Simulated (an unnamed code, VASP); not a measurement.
**ZrAl3Si3: VASP beside the unnamed code**

```
CELL_PARAMETERS angstrom
5.25749 0.00000 0.00000
0.00000 5.25749 0.00000
0.00000 0.00000 5.25749
ATOMIC_POSITIONS crystal
Zr 0.00000 0.00000 0.00000
Al 0.00000 0.50000 0.50000
Al 0.50000 0.00000 0.50000
Al 0.50000 0.50000 0.00000
Si 0.50000 0.00000 0.00000
Si 0.00000 0.50000 0.00000
Si 0.00000 0.00000 0.50000
```

Alike in both runs: functional PBE; k mesh 4 × 4 × 4; occupations gaussian, width 0.1 eV; no spin polarisation.

The unnamed code relaxed the structure, and its values are those at the end. VASP's run is a single point on that final structure, the one shown.

```csv
,VASP,unnamed code
version,VASP 6.6.1,unnamed code
potentials or method,"VASP PAW PBE potentials, release 64 (Zr_sv, Al, Si), cutoff 500 eV","scalar-relativistic, plane waves, PAW"
valence electrons in the cell,33,33
```

```csv
,VASP,unnamed code,unnamed code less VASP
gap on the k mesh at the Fermi level (eV),none,none,-
pressure (GPa),0.0,0.0,0.00
```

A gap of «none» marks a metal or a gap that the smearing closes. The functional is the same, so the differences come from potentials, cutoffs and numerics.

Cost of the runs:

|  | VASP | unnamed code |
| --- | --- | --- |
| wall time | not given | 17 s |
| run on | 1 core | 1 thread |
| processor | Intel Xeon Platinum 8259CL (Skylake/Cascade Lake) | Arm Neoverse V1 |
| launch command | `mpirun -np 1 vasp_std > vasp.out` | `dft run input.yaml --threads 1 --pin off --max-ram 2560MiB --backend cpu --events-out ev --progress --plain --runs-dir out` |

Each time is that of a single run on a shared host, so it is rough. The unnamed code's time covers its whole relaxation, of 7 steps. The unnamed code was a development build.
